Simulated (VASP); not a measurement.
The system is AcSb3.

```xyz
4
Lattice="4.8496 0.0000 0.0000 0.0000 4.8496 0.0000 0.0000 0.0000 4.8496" Properties=species:S:1:pos:R:3 pbc="T T T"
Ac    0.0000    0.0000    0.0000
Sb    0.0000    2.4248    2.4248
Sb    2.4248    2.4248    0.0000
Sb    2.4248    0.0000    2.4248
```

Base run:

- Program: VASP 6.6.1
- Functional: PBEsol
- Potentials or basis: VASP PAW PBE potentials, release 64 (Ac, Sb)
- Cutoff: 500 eV
- k mesh: 6 × 6 × 6
- Occupations: gaussian, width 0.05 eV
- Spin: no spin polarisation

Its results: band gap on the k mesh zero (bands 13 and 14 overlap by 3.20 eV); pressure 0.1 GPa.

**Question.** The run is repeated on the same cell with these changes: occupations from gaussian, width 0.05 eV to tetrahedron. What comes out?

**Answer.** Band gap on the k mesh zero (bands 13 and 14 overlap by 3.19 eV); pressure 0.6 GPa.

Caveats: the PAW data sets were made with another functional, which shifts forces and pressure a little; spin-orbit coupling is left out, which moves the levels of the heavy elements; tetrahedron occupations give inexact forces and stress in metals (at least some runs).

Time and hardware: of two timed runs behind this (PBEsol single point; inputs of 4 atoms), the shorter needed 58 s of wall time and the longer 69 s, on one MPI rank of Intel Xeon 8259CL. Launch command: `mpirun -np 1 vasp_std > vasp.out`. The hosts were shared, so the times are rough.
